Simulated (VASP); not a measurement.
# Cu2O (Pn-3m) in VASP: notebook

The runs below take Cu2O through single point, with r2SCAN+D4.

Everything below comes from runs of VASP 6.6.1. Logs are shortened: lines on timing, memory, paths and dates and some standing lists are left out, and cuts for length are marked.

**Measured values to compare with.**

From “Importance of surface oxygen vacancies for ultrafast hot carrier relaxation and transport in Cu2O”, 2021, arxiv:2103.03167, for a bulk crystal of Cu2O: band gap 2.17 eV (direct).

The runs below are set against these values where they give the same quantity.

**1. The cell of the first run**

Symmetry: Pn-3m, No. 224, cubic system. Conventional cell: a = 4.231 Å, b = 4.231 Å, c = 4.231 Å, α = 90.00°, β = 90.00°, γ = 90.00°. Within 2.4 Å of Cu (site symmetry -3m) lie 2 O at 1.83 Å. O (site symmetry -43m) has 4 Cu at 1.83 Å within 2.4 Å.

**2. Single point, r2SCAN+D4**

File POSCAR:

```
Cu2O
1.0
    4.2314085345      0.0000000000      0.0000000000
    0.0000000000      4.2314085345      0.0000000000
    0.0000000000      0.0000000000      4.2314085345
Cu O
4 2
Direct
    0.7500000000      0.2500000000      0.7500000000
    0.7500000000      0.7500000000      0.2500000000
    0.2500000000      0.7500000000      0.7500000000
    0.2500000000      0.2500000000      0.2500000000
    0.5000000000      0.5000000000      0.5000000000
    0.0000000000      0.0000000000      0.0000000000
```

File INCAR.step1:

```
SYSTEM = Cu2O
PREC = Accurate
ENCUT = 660
ISMEAR = -1
SIGMA = 0.05
LREAL = .FALSE.
LASPH = .TRUE.
NELM = 120
NBANDS = 37
GGA = PE
ALGO = Normal
EDIFF = 1E-5
LWAVE = .TRUE.
LCHARG = .FALSE.
GGA_COMPAT = .FALSE.
```

File INCAR.step2:

```
SYSTEM = Cu2O
PREC = Accurate
ENCUT = 660
EDIFF = 1E-6
ISMEAR = -1
SIGMA = 0.05
LREAL = .FALSE.
LASPH = .TRUE.
NELM = 120
ALGO = Normal
ISIF = 2
LWAVE = .FALSE.
LCHARG = .FALSE.
METAGGA = R2SCAN
LMIXTAU = .TRUE.
IVDW = 13
VDW_S6 = 1.0
VDW_S8 = 0.6018749
VDW_A1 = 0.51559235
VDW_A2 = 5.77342911
NBANDS = 37
ISTART = 1
GGA_COMPAT = .FALSE.
```

File KPOINTS:

```
regular mesh
0
G
  6 6 6
  0 0 0
```

Potentials or basis: VASP PAW PBE potentials, release 64 (Cu, O).

Command:

```console
> cat potpaw_PBE.64/Cu/POTCAR potpaw_PBE.64/O/POTCAR > POTCAR
> cp INCAR.step1 INCAR
> mpirun -np 1 vasp_std > vasp.out
> cp INCAR.step2 INCAR
> mpirun -np 1 vasp_std > vasp.out
```

OUTCAR:

```text
SYSTEM = Cu2O
   PREC = Accurate
   ENCUT = 660
   EDIFF = 1E-6
   ISMEAR = -1
   LREAL = .FALSE.
   LASPH = .TRUE.
   NELM = 120
   ISIF = 2
   METAGGA = R2SCAN
   IVDW = 13
   ISTART = 1

 ion  position               nearest neighbor table
   1  0.750  0.250  0.750-   5 1.83   6 1.83
   2  0.750  0.750  0.250-   5 1.83   6 1.83
   3  0.250  0.750  0.750-   5 1.83   6 1.83
   4  0.250  0.250  0.250-   5 1.83   6 1.83
   5  0.500  0.500  0.500-   1 1.83   2 1.83   3 1.83   4 1.83
   6  0.000  0.000  0.000-   1 1.83   2 1.83   3 1.83   4 1.83

  LATTYP: Found a simple cubic cell.
 ALAT       =     4.2314085345

  Lattice vectors:

 A1 = (   4.2314085345,   0.0000000000,   0.0000000000)
 A2 = (   0.0000000000,   4.2314085345,   0.0000000000)
 A3 = (   0.0000000000,   0.0000000000,   4.2314085345)

Analysis of symmetry for initial positions (statically):
=====================================================================
 Subroutine PRICEL returns:
 Original cell was already a primitive cell.

 Routine SETGRP: Setting up the symmetry group for a
 simple cubic supercell.

 Subroutine GETGRP returns: Found 48 space group operations
 (whereof 24 operations were pure point group operations)
 out of a pool of 48 trial point group operations.

The static configuration has the point symmetry T_d .
 The point group associated with its full space group is O_h .

Analysis of symmetry for dynamics (positions and initial velocities):
=====================================================================
 Subroutine PRICEL returns:
 Original cell was already a primitive cell.

 Routine SETGRP: Setting up the symmetry group for a
 simple cubic supercell.

 Subroutine GETGRP returns: Found 48 space group operations
 (whereof 24 operations were pure point group operations)
 out of a pool of 48 trial point group operations.

The dynamic configuration has the point symmetry T_d .
 The point group associated with its full space group is O_h .

 Subroutine INISYM returns: Found 48 space group operations
 (whereof 24 operations are pure point group operations),
 and found     1 'primitive' translations

----------------------------------------------------------------------------------------

                                     Primitive cell

  volume of cell :      75.7626

  direct lattice vectors                    reciprocal lattice vectors
     4.231408534  0.000000000  0.000000000     0.236327925  0.000000000  0.000000000
     0.000000000  4.231408534  0.000000000     0.000000000  0.236327925  0.000000000
     0.000000000  0.000000000  4.231408534     0.000000000  0.000000000  0.236327925

  length of vectors
     4.231408534  4.231408534  4.231408534     0.236327925  0.236327925  0.236327925

  position of ions in fractional coordinates (direct lattice)
     0.750000000  0.250000000  0.750000000
     0.750000000  0.750000000  0.250000000
     0.250000000  0.750000000  0.750000000
     0.250000000  0.250000000  0.250000000
     0.500000000  0.500000000  0.500000000
     0.000000000  0.000000000  0.000000000

  ion indices of the primitive-cell ions
   primitive index   ion index
                 1           1
                 2           2
                 3           3
                 4           4
                 5           5
                 6           6

----------------------------------------------------------------------------------------

 KPOINTS: regular mesh

Automatic generation of k-mesh.
 Grid dimensions read from file:
 generate k-points for:    6    6    6

 Generating k-lattice:

  Cartesian coordinates                     Fractional coordinates (reciprocal lattice)
     0.039387988  0.000000000  0.000000000     0.166666667  0.000000000  0.000000000
     0.000000000  0.039387988  0.000000000     0.000000000  0.166666667  0.000000000
     0.000000000  0.000000000  0.039387988     0.000000000  0.000000000  0.166666667

  Length of vectors
     0.039387988  0.039387988  0.039387988

  Shift w.r.t. Gamma in fractional coordinates (k-lattice)
     0.000000000  0.000000000  0.000000000

 Subroutine IBZKPT returns following result:
 ===========================================

 Found     20 irreducible k-points:

 Following reciprocal coordinates:
            Coordinates               Weight
  0.000000  0.000000  0.000000      1.000000
  0.166667  0.000000  0.000000      6.000000
  0.333333  0.000000  0.000000      6.000000
  0.500000  0.000000  0.000000      3.000000
  0.166667  0.166667  0.000000     12.000000
  0.333333  0.166667  0.000000     24.000000
[... 12 lines left out ...]
  0.500000  0.500000  0.333333      6.000000
  0.500000  0.500000  0.500000      1.000000
   k-points           NKPTS =     20   k-points in BZ     NKDIM =     20   number of bands    NBANDS=     37
   number of dos      NEDOS =    301   number of ions     NIONS =      6
   total plane-waves  NPLWV =  46656
   dimension x,y,z NGX =    36 NGY =   36 NGZ =   36
   dimension x,y,z NGXF=    72 NGYF=   72 NGZF=   72
   ions per type =               4   2
   NGX,Y,Z   is equivalent  to a cutoff of  14.14, 14.14, 14.14 a.u.
   NGXF,Y,Z  is equivalent  to a cutoff of  28.29, 28.29, 28.29 a.u.
 SYSTEM =  Cu2O
   PREC   = accura    normal or accurate (medium, high low for compatibility)
   ISTART =      1    job   : 0-new  1-cont  2-samecut
   ICHARG =      0    charge: 1-file 2-atom 10-const
   ISPIN  =      1    spin polarized calculation?
   LNONCOLLINEAR =      F non collinear calculations
   LSORBIT =      F    spin-orbit coupling
   LASPH  =      T    aspherical Exc in radial PAW
   ENCUT  =  660.0 eV  48.51 Ry    6.96 a.u.   8.86  8.86  8.86*2*pi/ulx,y,z
   NELM   =    120;   NELMIN=  2; NELMDL=  0     # of ELM steps
   EDIFF  = 0.1E-05   stopping-criterion for ELM
   LREAL  =      F    real-space projection
   EDIFFG = 0.1E-04   stopping-criterion for IOM
   NSW    =      0    number of steps for IOM
   IBRION =     -1    ionic relax: 0-MD 1-quasi-New 2-CG
   NFREE  =      0    steps in history (QN), initial steepest desc. (CG)
   ISIF   =      2    stress and relaxation
   ISYM   =      2    0-nonsym 1-usesym 2-fastsym
   POTIM  = 0.5000    time-step for ionic-motion
   TEBEG  =    0.0;   TEEND  =   0.0 temperature during run
   PSTRESS=    0.0 pullay stress
   NELECT =      56.0000    total number of electrons
   NUPDOWN=      -1.0000    fix difference up-down
   EMIN   =  10.00;   EMAX   =-10.00  energy-range for DOS
   EFERMI =   0.00;   METHOD = LEGACY
   ISMEAR =    -1;   SIGMA  =   0.05  broadening in eV -4-tet -1-fermi 0-gaus
   EFERMI_NEDOS =   21; number of points for ismear=-14 and -15
   IALGO  =     38    algorithm
   IMIX   =      4    mixing-type and parameters
     AMIX     =   0.40;   BMIX     =  1.00
     AMIX_MAG =   1.60;   BMIX_MAG =  1.00
  volume/ion in A,a.u.               =      12.63        85.21
  Fermi-wavevector in a.u.,A,eV,Ry     =   1.480196  2.797165 29.810094  2.190980
  Thomas-Fermi vector in A             =   2.594260
   LORBIT       =      0    0 simple, 1 ext, 2 COOP (PROOUT), +10 PAW based schemes
   METAGGA = R2SCAN    functional components
   LHFCALC =     F    Hartree Fock is set to
   AEXX    =    0.0000 exact exchange contribution
   IVDW    =    13    specifies the selected vdW correction
   LEPSILON=     F    determine dielectric tensor
   LRPA    =     F    only Hartree local field effects (RPA)
 non-spin polarized calculation
  energy-cutoff  :      660.00
  volume of cell :       75.76
 maximum number of plane-waves:      2968
 NGX is ok and might be reduce to    36
   NGX = 17   NGY = 17   NGZ = 17

 number of electron      56.0000012 magnetization

 Free energy of the ion-electron system (eV)
  ---------------------------------------------------
  ext. energy  EPLUGINS =         0.00000000
  ---------------------------------------------------
  free energy    TOTEN  =       -58.21099830 eV

  energy without entropy =      -58.21099106  energy(sigma->0) =      -58.21099468

 E-fermi :   5.2785     XC(G=0): -11.7560

 val. band max:        4.8239663420   @ k =   0.0000   0.0000   0.0000
 cond. band min:       5.6371582508   @ k =   0.0000   0.0000   0.0000
 fundamental gap:      0.8131919087
 Fermi energy:         5.2784584240

 k-point     1 :       0.0000    0.0000    0.0000
  band No.  band energies     occupation
      1     -16.6497      2.00000
      2     -15.9058      2.00000
      3      -2.8114      2.00000
      4      -2.8114      2.00000
      5      -2.8114      2.00000
      6      -0.3114      2.00000
[... 29 lines left out ...]
     36      14.6365      0.00000
     37      14.6365      0.00000

 k-point     2 :       0.1667    0.0000    0.0000
  band No.  band energies     occupation
      1     -16.5993      2.00000
      2     -15.9547      2.00000
      3      -2.7370      2.00000
      4      -2.7048      2.00000
      5      -2.7048      2.00000
      6      -0.8615      2.00000
[... 29 lines left out ...]
     36      14.0446      0.00000
     37      14.0446      0.00000

 k-point     3 :       0.3333    0.0000    0.0000
  band No.  band energies     occupation
      1     -16.4618      2.00000
      2     -16.0893      2.00000
      3      -2.5053      2.00000
      4      -2.4168      2.00000
      5      -2.4168      2.00000
      6      -1.5299      2.00000
[... 29 lines left out ...]
     36      13.2643      0.00000
     37      13.2643      0.00000
[... 601 lines left out ...]
 k-point    19 :       0.5000    0.5000    0.3333
  band No.  band energies     occupation
      1     -16.4494      2.00000
      2     -16.0227      2.00000
      3      -2.7532      2.00000
      4      -2.7532      2.00000
      5      -2.5464      2.00000
      6      -1.2556      2.00000
[... 29 lines left out ...]
     36      14.0134      0.00000
     37      18.6032      0.00000

 k-point    20 :       0.5000    0.5000    0.5000
  band No.  band energies     occupation
      1     -16.4768      2.00000
      2     -15.9831      2.00000
      3      -2.6996      2.00000
      4      -2.6996      2.00000
      5      -2.6996      2.00000
      6      -1.1992      2.00000
[... 29 lines left out ...]
     36      13.3176      0.00000
     37      19.5236      0.00000

------------------------ aborting loop because EDIFF is reached ----------------------------------------

  DFT-D4 for vdW energy calculation

  Edisp (eV):   -0.75240

  FORCE on cell =-STRESS in cart. coord.  units (eV):
  Direction    XX          YY          ZZ          XY          YZ          ZX
  --------------------------------------------------------------------------------------
  -------------------------------------------------------------------------------------
  Total       0.39999     0.39999     0.39999    -0.00000     0.00000    -0.00000
  in kB       8.45873     8.45873     8.45873    -0.00000     0.00000    -0.00000
  external pressure =        8.46 kB  Pullay stress =        0.00 kB

 VOLUME and BASIS-vectors are now :
 -----------------------------------------------------------------------------
  energy-cutoff  :      660.00
  volume of cell :       75.76
      direct lattice vectors                 reciprocal lattice vectors
     4.231408534  0.000000000  0.000000000     0.236327925  0.000000000  0.000000000
     0.000000000  4.231408534  0.000000000     0.000000000  0.236327925  0.000000000
     0.000000000  0.000000000  4.231408534     0.000000000  0.000000000  0.236327925

 POSITION                                       TOTAL-FORCE (eV/Angst)
 -----------------------------------------------------------------------------------
      3.17356      1.05785      3.17356        -0.000000      0.000000     -0.000000
      3.17356      3.17356      1.05785         0.000000      0.000000      0.000000
      1.05785      3.17356      3.17356         0.000000      0.000000      0.000000
      1.05785      1.05785      1.05785        -0.000000     -0.000000     -0.000000
      2.11570      2.11570      2.11570         0.000000     -0.000000     -0.000000
      0.00000      0.00000      0.00000         0.000000     -0.000000     -0.000000
 -----------------------------------------------------------------------------------
    total drift:                                0.000000      0.000000      0.000000

  FREE ENERGIE OF THE ION-ELECTRON SYSTEM (eV)
  ---------------------------------------------------
  free  energy   TOTEN  =       -58.9634028441 eV

  energy  without entropy=      -58.9633956072  energy(sigma->0) =      -58.96339923
```

It took 5.5 min on 1 thread of Intel Xeon 8259CL, shared host; peak memory 0.25 GiB.

Results:

```yaml
Free_energy: -58.9634 eV
Pressure: 0.8 GPa
Band_gap_on_the_k_mesh: 0.81 eV
Dispersion_energy_per_atom: -0.125 eV
```

Caveat: the PAW data sets were made with another functional, which shifts forces and pressure a little.

[end of part 1 of 3]
